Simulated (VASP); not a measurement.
MnO:

```
Mn O
1.0
     2.26680    2.26680    0.00000
    -2.26680    2.26680    0.00000
     0.00000    0.00000    4.53359
Mn O
2 2
Direct
  0.00000 0.00000 0.00000
  0.50000 0.50000 0.50000
  0.00000 0.00000 0.50000
  0.50000 0.50000 0.00000
```

Base run:

| Quantity | Value |
| --- | --- |
| Program | VASP 6.6.1 |
| Functional | PBE |
| Potentials or basis | VASP PAW PBE potentials, release 64 (Mn_pv, O) |
| Cutoff | 600 eV |
| k mesh | 7 × 7 × 5 |
| Occupations | fermi-dirac, width 0.012 eV |
| Spin | collinear spin, ferromagnetic start |
| Starting moments | [5.0, 5.0, 0.0, 0.0] μB |

Its results: pressure -5.2 GPa; net moment 9.89 μB per cell; site moments Mn +4.46; O +0.22 μB.

The run is repeated on the same cell with these changes: spin from collinear spin, ferromagnetic start to collinear spin, antiferromagnetic start; moments at the start from [5.0, 5.0, 0.0, 0.0] to [5.0, -5.0, 0.0, 0.0]. What comes out?

Pressure -6.7 GPa; net moment 0.00 μB per cell; site moments Mn +4.45, -4.45; O -0.07, +0.07 μB.

Caveats: the cell stands under tension; the run started ferromagnetic, and an antiferromagnetic order may lie lower in energy (at least some runs).

Time and hardware: of two timed runs behind this (PBE single point; inputs of 4 atoms), the shorter needed 2 min of wall time and the longer 2.3 min, on one MPI rank of Intel Xeon 8481C. Launch command: `mpirun -np 1 vasp_std > vasp.out`. The hosts were shared with other jobs.
